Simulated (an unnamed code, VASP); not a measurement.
MgS: VASP beside the unnamed code

INCAR

```
  PREC = Accurate
  ENCUT = 600
  EDIFF = 1E-7
  ISMEAR = 0
  SIGMA = 0.02
  LREAL = F
  LASPH = T
  NELM = 100
  ALGO = Normal
  ISIF = 3
  LWAVE = F
  LCHARG = F
  GGA = PE
  IBRION = 2
  NSW = 100
  EDIFFG = -0.01
```

The input KPOINTS:

```
Automatic mesh
0
Gamma
  6 6 6
```

File POSCAR:

```
MgS
1.0
    6.2914138222      0.0000000000      0.0000000000
   -3.1457069111      5.4485241957      0.0000000000
    0.0000000000      0.0000000000      4.4547787973
Mg S
1 1
Direct
    0.0000000000      0.0000000000      0.0000000000
    0.0000000000      0.0000000000      0.5000000000
```

Input for the unnamed code:

```yaml
crystal:
  lattice:
    - [6.2914138222, 0.0, 0.0]
    - [-3.1457069111, 5.4485241957, 0.0]
    - [0.0, 0.0, 4.4547787973]
  atoms:
    - { symbol: Mg, position: [0.0, 0.0, 0.0] }
    - { symbol: S, position: [0.0, 0.0, 0.5] }
basis:
  ecutwfc: 420
kpoints:
  mp_grid: { grid: [6, 6, 6] }
hamiltonian:
  xc: pbe
scf:
  occupations: { method: gaussian, width: 0.02 }
output:
  forces: true
  stress: true
  eigenvalues: true
  write_density: true
  write_potential: true
  elf: true
  volumetric_format: npy
relax:
  adjacent_minimum: "off"
  f_tol: 0.01
  max_steps: 80
  cell: { stress_tol: 0.05 }
```

Alike in both runs: task relaxation of cell and atoms; functional PBE; k mesh 6 × 6 × 6; occupations gaussian, width 0.02 eV; no spin polarisation.

```csv
,VASP,unnamed code
version,VASP 6.6.1,unnamed code
potentials or method,"VASP PAW PBE potentials, release 64 (Mg, S), cutoff 600 eV","scalar-relativistic, plane waves, PAW"
valence electrons in the cell,8,16
```

|  | VASP | unnamed code | unnamed code less VASP |
| --- | --- | --- | --- |
| gap on the k mesh at the Fermi level, each at its own relaxed structure (eV) | 2.57 | 2.37 | -0.200 |
| relaxed volume (Å³/atom) | 95.02 | 76.35 | -18.672 |
| relaxed cell length with the largest relative difference (Å) | 7.018 | 6.291 | -0.7265 |

One of these differences is far larger than is usual between the two programs; its cause wasn't traced. VASP's potentials hold 8 valence electrons a cell and the unnamed code's 16, so a difference there can come from the potentials and not from the codes. The unnamed code's warnings: xc potential rough in thin density.

Noted on VASP's run: the volume moved by over 15 %.

How long it took:

- unnamed code: 3.8 s of wall time on 1 thread of an Intel Xeon 6975P-C (Granite Rapids), started by `dft run input.yaml --threads 1 --pin off --max-ram 2560MiB --backend cpu --events-out ev --progress --plain --runs-dir out`.

Each run was timed once on a shared host, so it is rough. The unnamed code's time covers its whole relaxation, of 2 steps. The unnamed code was a development build.
